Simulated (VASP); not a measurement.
# Tm3F in VASP: notebook, part 2 of 2

VASP 6.6.1.

## (3) Single point, PBE

This run uses another cell than the first one, of 23.66 Å³/atom.

INCAR

```
SYSTEM = Tm3F
PREC = Accurate
ENCUT = 800
EDIFF = 1E-6
ISMEAR = 0
SIGMA = 0.1
LREAL = .False.
LASPH = .True.
NELM = 300
ALGO = All
ISIF = 2
LWAVE = .False.
LCHARG = .False.
GGA = PE
NBANDS = 46
GGA_COMPAT = .False.
LMAXMIX = 6
ISEARCH = 1
KPAR = 4
```

KPOINTS

```
Automatic mesh
0
Gamma
  6 4 4
  0 0 0
```

POSCAR

```
Tm3F
1.0
    3.3110882770      0.0000000000      0.0000000000
    0.0000000000      3.2817868776      0.0000000000
    0.0000000000      0.0000000000      8.7100787575
Tm F
3 1
Direct
    0.0000000000      0.0000000000      0.5000000000
    0.5000000000      0.5000000000      0.7907029193
    0.5000000000      0.5000000000      0.2092970807
    0.0000000000      0.0000000000      0.0000000000
```

Potentials or basis: VASP PAW PBE potentials, release 64 (Tm, F).

Launch:

```sh
> cat potpaw_PBE.64/Tm/POTCAR potpaw_PBE.64/F/POTCAR > POTCAR
> mpirun -np 4 vasp_std > vasp.out
```

OUTCAR:

```text
SYSTEM = Tm3F
   PREC = Accurate
   ENCUT = 800
   EDIFF = 1E-6
   ISMEAR = 0
   LREAL = .False.
   LASPH = .True.
   NELM = 300
   ISIF = 2
   GGA = PE

 ion  position               nearest neighbor table
   1  0.000  0.000  0.500-   2 3.44   3 3.44   2 3.44   3 3.44   2 3.44   3 3.44   2 3.44   3 3.44

   2  0.500  0.500  0.791-   1 3.44   1 3.44   1 3.44   1 3.44   3 3.65
   3  0.500  0.500  0.209-   1 3.44   1 3.44   1 3.44   1 3.44   2 3.65
   4  0.000  0.000  0.000-

  LATTYP: Found a simple orthorhombic cell.
 ALAT       =     3.2817868776
 B/A-ratio  =     1.0089284894
 C/A-ratio  =     2.6540659349

  Lattice vectors:

 A1 = (   0.0000000000,  -3.2817868776,   0.0000000000)
 A2 = (   3.3110882770,   0.0000000000,   0.0000000000)
 A3 = (   0.0000000000,   0.0000000000,   8.7100787575)

Analysis of symmetry for initial positions (statically):
=====================================================================
 Subroutine PRICEL returns:
 Original cell was already a primitive cell.

 Routine SETGRP: Setting up the symmetry group for a
 simple orthorhombic supercell.

 Subroutine GETGRP returns: Found  8 space group operations
 (whereof  8 operations were pure point group operations)
 out of a pool of  8 trial point group operations.

The static configuration has the point symmetry D_2h.

Analysis of symmetry for dynamics (positions and initial velocities):
=====================================================================
 Subroutine PRICEL returns:
 Original cell was already a primitive cell.

 Routine SETGRP: Setting up the symmetry group for a
 simple orthorhombic supercell.

 Subroutine GETGRP returns: Found  8 space group operations
 (whereof  8 operations were pure point group operations)
 out of a pool of  8 trial point group operations.

The dynamic configuration has the point symmetry D_2h.

 Subroutine INISYM returns: Found  8 space group operations
 (whereof  8 operations are pure point group operations),
 and found     1 'primitive' translations

----------------------------------------------------------------------------------------

                                     Primitive cell

  volume of cell :      94.6462

  direct lattice vectors                    reciprocal lattice vectors
     3.311088277  0.000000000  0.000000000     0.302015506  0.000000000  0.000000000
     0.000000000  3.281786878  0.000000000     0.000000000  0.304712048  0.000000000
     0.000000000  0.000000000  8.710078757     0.000000000  0.000000000  0.114809524

  length of vectors
     3.311088277  3.281786878  8.710078757     0.302015506  0.304712048  0.114809524

  position of ions in fractional coordinates (direct lattice)
     0.000000000  0.000000000  0.500000000
     0.500000000  0.500000000  0.790702919
     0.500000000  0.500000000  0.209297081
     0.000000000  0.000000000  0.000000000

  ion indices of the primitive-cell ions
   primitive index   ion index
                 1           1
                 2           2
                 3           3
                 4           4

----------------------------------------------------------------------------------------

 KPOINTS: Automatic mesh

Automatic generation of k-mesh.
 Grid dimensions read from file:
 generate k-points for:    6    4    4

 Generating k-lattice:

  Cartesian coordinates                     Fractional coordinates (reciprocal lattice)
     0.050335918  0.000000000  0.000000000     0.166666667  0.000000000  0.000000000
     0.000000000  0.076178012  0.000000000     0.000000000  0.250000000  0.000000000
     0.000000000  0.000000000  0.028702381     0.000000000  0.000000000  0.250000000

  Length of vectors
     0.050335918  0.076178012  0.028702381

  Shift w.r.t. Gamma in fractional coordinates (k-lattice)
     0.000000000  0.000000000  0.000000000

 Subroutine IBZKPT returns following result:
 ===========================================

 Found     36 irreducible k-points:

 Following reciprocal coordinates:
            Coordinates               Weight
  0.000000  0.000000  0.000000      1.000000
  0.166667  0.000000  0.000000      2.000000
  0.333333  0.000000  0.000000      2.000000
  0.500000  0.000000  0.000000      1.000000
  0.000000  0.250000  0.000000      2.000000
  0.166667  0.250000  0.000000      4.000000
[... 16 lines left out ...]
  0.333333  0.500000  0.250000      4.000000
  0.500000  0.500000  0.250000      2.000000
 [... further k-points ...]
   k-points           NKPTS =     36   k-points in BZ     NKDIM =     36   number of bands    NBANDS=     46
   number of dos      NEDOS =    301   number of ions     NIONS =      4
   total plane-waves  NPLWV =  76800
   dimension x,y,z NGX =    32 NGY =   30 NGZ =   80
   dimension x,y,z NGXF=    64 NGYF=   60 NGZF=  160
   ions per type =               3   1
   NGX,Y,Z   is equivalent  to a cutoff of  16.07, 15.20, 15.27 a.u.
   NGXF,Y,Z  is equivalent  to a cutoff of  32.13, 30.39, 30.54 a.u.
 SYSTEM =  Tm3F
   PREC   = accura    normal or accurate (medium, high low for compatibility)
   ISTART =      0    job   : 0-new  1-cont  2-samecut
   ICHARG =      2    charge: 1-file 2-atom 10-const
   ISPIN  =      1    spin polarized calculation?
   LNONCOLLINEAR =      F non collinear calculations
   LSORBIT =      F    spin-orbit coupling
   LASPH  =      T    aspherical Exc in radial PAW
   ENCUT  =  800.0 eV  58.80 Ry    7.67 a.u.   7.64  7.57 20.09*2*pi/ulx,y,z
   NELM   =    300;   NELMIN=  2; NELMDL= -5     # of ELM steps
   EDIFF  = 0.1E-05   stopping-criterion for ELM
   LREAL  =      F    real-space projection
   EDIFFG = 0.1E-04   stopping-criterion for IOM
   NSW    =      0    number of steps for IOM
   IBRION =     -1    ionic relax: 0-MD 1-quasi-New 2-CG
   NFREE  =      0    steps in history (QN), initial steepest desc. (CG)
   ISIF   =      2    stress and relaxation
   ISYM   =      2    0-nonsym 1-usesym 2-fastsym
   POTIM  = 0.5000    time-step for ionic-motion
   TEBEG  =    0.0;   TEEND  =   0.0 temperature during run
   PSTRESS=    0.0 pullay stress
   NELECT =      76.0000    total number of electrons
   NUPDOWN=      -1.0000    fix difference up-down
   EMIN   =  10.00;   EMAX   =-10.00  energy-range for DOS
   EFERMI =   0.00;   METHOD = LEGACY
   ISMEAR =     0;   SIGMA  =   0.10  broadening in eV -4-tet -1-fermi 0-gaus
   EFERMI_NEDOS =   21; number of points for ismear=-14 and -15
   IALGO  =     58    algorithm
   IMIX   =      4    mixing-type and parameters
     AMIX     =   0.40;   BMIX     =  1.00
     AMIX_MAG =   1.60;   BMIX_MAG =  1.00
  volume/ion in A,a.u.               =      23.66       159.68
  Fermi-wavevector in a.u.,A,eV,Ry     =   1.521639  2.875481 31.502728  2.315385
  Thomas-Fermi vector in A             =   2.630327
   LORBIT       =      0    0 simple, 1 ext, 2 COOP (PROOUT), +10 PAW based schemes
   GGA     = PE    functional components
   LHFCALC =     F    Hartree Fock is set to
   AEXX    =    0.0000 exact exchange contribution
   IVDW    =     0    specifies the selected vdW correction
   LEPSILON=     F    determine dielectric tensor
   LRPA    =     F    only Hartree local field effects (RPA)
 non-spin polarized calculation
 Gauss-broadening in eV      SIGMA  =   0.10
  energy-cutoff  :      800.00
  volume of cell :       94.65
 maximum number of plane-waves:      4889
 NGX is ok and might be reduce to    32

 number of electron      75.9999992 magnetization

 Free energy of the ion-electron system (eV)
  ---------------------------------------------------
  ext. energy  EPLUGINS =         0.00000000
  ---------------------------------------------------
  free energy    TOTEN  =       -16.73888476 eV

  energy without entropy =      -16.47777974  energy(sigma->0) =      -16.60833225

 E-fermi :   2.6800     XC(G=0): -10.4053

 val. band max:        2.6765304989   @ k =   0.5000   0.2500   0.2500
 cond. band min:       2.6878330047   @ k =   0.5000   0.2500   0.5000
 fundamental gap:      0.0113025058
 Fermi energy:         2.6799820865

 k-point     1 :       0.0000    0.0000    0.0000
  band No.  band energies     occupation
      1     -47.2790      2.00000
      2     -47.2728      2.00000
      3     -46.8502      2.00000
      4     -21.9585      2.00000
      5     -20.8198      2.00000
      6     -20.6578      2.00000
[... 1165 lines left out ...]
     45       5.0669      0.00000
     46       8.1105      0.00000

 [... further k-points ...]

------------------------ aborting loop because EDIFF is reached ----------------------------------------

  FORCE on cell =-STRESS in cart. coord.  units (eV):
  Direction    XX          YY          ZZ          XY          YZ          ZX
  --------------------------------------------------------------------------------------
  -------------------------------------------------------------------------------------
  Total        1.4631831      2.0523460      2.8905697     -0.0000000      0.0000000      0.0000000
  in kB       24.7688620     34.7422500     48.9317566     -0.0000000      0.0000000      0.0000000
  external PRESSURE =      36.1476228 kB  Pullay stress =       0.0000000 kB

 VOLUME and BASIS-vectors are now :
 -----------------------------------------------------------------------------
  energy-cutoff  :      800.00
  volume of cell :       94.65
      direct lattice vectors                 reciprocal lattice vectors
     3.311088277  0.000000000  0.000000000     0.302015506  0.000000000  0.000000000
     0.000000000  3.281786878  0.000000000     0.000000000  0.304712048  0.000000000
     0.000000000  0.000000000  8.710078757     0.000000000  0.000000000  0.114809524

 POSITION                                       TOTAL-FORCE (eV/Angst)
 -----------------------------------------------------------------------------------
      0.00000      0.00000      4.35504         0.000000      0.000000      0.000000
      1.65554      1.64089      6.88708         0.000000      0.000000      0.538370
      1.65554      1.64089      1.82299         0.000000      0.000000     -0.538370
      0.00000      0.00000      0.00000         0.000000      0.000000      0.000000
 -----------------------------------------------------------------------------------
    total drift:                                0.000000     -0.000000     -0.000000

  FREE ENERGIE OF THE ION-ELECTRON SYSTEM (eV)
  ---------------------------------------------------
  free  energy   TOTEN  =       -16.7388847582 eV

  energy  without entropy=      -16.4777877344  energy(sigma->0) =      -16.60833625
```

stdout:

```text
POSCAR found type information on POSCAR TmF
 POSCAR found :  2 types and       4 ions
 scaLAPACK will be used
 LDA part: xc-table for (Slater+PW92), standard interpolation
 POSCAR, INCAR and KPOINTS ok, starting setup
 FFT: planning ... GRIDC
[... 81 lines left out ...]
  energies along line   0.16124E-03  -0.16124E-03   0.16503E+02   0.10577E+01
 gam= 1.680 g(H,U,f)=  0.454E+01 0.959E+01 0.108E+01 ort(H,U,f) = 0.511E+01-0.418E+01-0.557E+00
 gam= 1.680 trial= 0.161  step=  0.0385 mean=  0.1612
  continued last = 0.048  step=  0.0425 harm=  0.0433 4th-ord=  0.0425
  steps along line     -0.16120E-04   0.16120E-04   0.16120E+00   0.47763E-01
  energies along line   0.25552E-03  -0.25552E-03   0.27927E+01  -0.33951E+00
 gam= 8.507 g(H,U,f)=  0.236E+01 0.112E+03 0.149E+02 ort(H,U,f) = 0.636E+01-0.552E+01-0.763E+00
 gam= 8.507 trial= 0.149  step=  0.0045 mean=  0.1493
  continued last = 0.0
```

It took 14 min on 4 MPI ranks of Intel Xeon Platinum 8488C (Sapphire Rapids), shared host; peak memory 0.68 GiB.

What came out:

| Item | Value |
| --- | --- |
| Free energy | -16.7389 eV |
| Pressure | 3.6 GPa |
| Largest force | 0.538 eV/Å |
| Band gap on the k mesh | zero (bands 38 and 39 overlap by 0.08 eV) |

Forces on the atoms (eV/Å):
```
Tm   0.000  0.000  0.000
Tm   0.000  0.000  0.538
Tm   0.000  0.000 -0.538
F    0.000  0.000  0.000
```

Stress tensor (GPa, compression positive):
```
2.48 0.00 0.00
0.00 3.47 0.00
0.00 0.00 4.89
```

Caveat: the k points lie up to 0.48 Å⁻¹ apart; spin-orbit coupling is left out, which moves the levels of the heavy elements; the run has no spin polarisation; semilocal functionals describe open f shells poorly, which spoils levels, moments and volumes. With open d or f shells a metallic result of PBE can be an artefact of self-interaction; +U or a hybrid may open a gap.
